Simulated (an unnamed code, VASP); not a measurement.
# Cd2Se3: VASP beside the unnamed code

File INCAR:

```
PREC     = Accurate       # precision mode
ENCUT    = 600            # plane-wave cutoff, eV
EDIFF    = 1E-7           # SCF threshold, eV
ISMEAR   = 0              # smearing method
SIGMA    = 0.1            # smearing width, eV
LREAL    = F              # projectors in reciprocal space
LASPH    = T              # aspherical terms in the spheres
NELM     = 80             # most SCF steps
ALGO     = Normal         # electronic algorithm
ISIF     = 3              # what is computed and relaxed
LWAVE    = F              # write WAVECAR
LCHARG   = F              # write CHGCAR
GGA      = PE             # functional
IBRION   = 2              # ionic algorithm
NSW      = 100            # ionic steps
EDIFFG   = -0.01          # ionic threshold
```

Contents of KPOINTS:

```
regular mesh
0
Gamma
  12 12 4
```

POSCAR

```
Cd2Se3
1.0
    4.4428698153      0.0000000000      0.0000000000
   -2.2214349077      3.8476381258      0.0000000000
    0.0000000000      0.0000000000      9.4848693907
Cd Se
2 3
Direct
    0.3333333333      0.6666666667      0.0936680915
    0.0000000000      0.0000000000      0.4611732158
    0.3333333333      0.6666666667      0.3777012194
    0.0000000000      0.0000000000      0.0002638956
    0.0000000000      0.0000000000      0.7481935778
```

Input for the unnamed code:

```yaml
crystal:
  lattice:
    - [4.4428698153, 0.0, 0.0]
    - [-2.2214349077, 3.8476381258, 0.0]
    - [0.0, 0.0, 9.4848693907]
  atoms:
    - { symbol: Cd, position: [0.3333333333, 0.6666666667, 0.0936680915] }
    - { symbol: Cd, position: [0.0, 0.0, 0.4611732158] }
    - { symbol: Se, position: [0.3333333333, 0.6666666667, 0.3777012194] }
    - { symbol: Se, position: [0.0, 0.0, 0.0002638956] }
    - { symbol: Se, position: [0.0, 0.0, 0.7481935778] }
basis:
  ecutwfc: 420
kpoints:
  mp_grid: { grid: [12, 12, 4] }
hamiltonian:
  xc: pbe
scf:
  occupations: { method: gaussian, width: 0.1 }
output:
  forces: true
  stress: true
  eigenvalues: true
  write_density: true
  write_potential: true
  elf: true
  volumetric_format: npy
relax:
  adjacent_minimum: "off"
  f_tol: 0.01
  max_steps: 80
  cell: { stress_tol: 0.05 }
```

Alike in both runs: task relaxation of cell and atoms; functional PBE; k mesh 12 × 12 × 4; occupations gaussian, width 0.1 eV; no spin polarisation.

|  | VASP | unnamed code |
| --- | --- | --- |
| version | VASP 6.6.1 | unnamed code |
| potentials or method | VASP PAW PBE potentials, release 64 (Cd, Se) | scalar-relativistic, plane waves, PAW |
| plane-wave cutoff (eV) | 600 | 420 |
| valence electrons in the cell | 42 | 88 |

```csv
,VASP,unnamed code,unnamed code less VASP
"gap on the k mesh at the Fermi level, each at its own relaxed structure (eV)",none,none,-
relaxed volume (Å³/atom),32.66,32.50,-0.160
relaxed length of the cell vector where the two differ most in proportion (Å),9.453,9.437,-0.0158
```

A gap of «none» marks a metal or a gap that the smearing closes. VASP's potentials hold 42 valence electrons a cell and the unnamed code's 88, so a difference there can come from the potentials and not from the codes.

Time and hardware:

|  | VASP | unnamed code |
| --- | --- | --- |
| wall time | not given | 7.5 min |
| run on | 1 core | 1 thread |
| processor | Intel Xeon 6975P-C (Granite Rapids) | Arm Neoverse V2 |
| launch command | `mpirun -np 1 vasp_std > vasp.out` | `dft run input.yaml --threads 1 --pin off --max-ram 2560MiB --backend cpu --events-out ev --progress --plain --runs-dir out` |

Each run was timed once on a shared host, so it is rough. The unnamed code's time covers its whole relaxation, of 6 steps. The unnamed code was a development build.
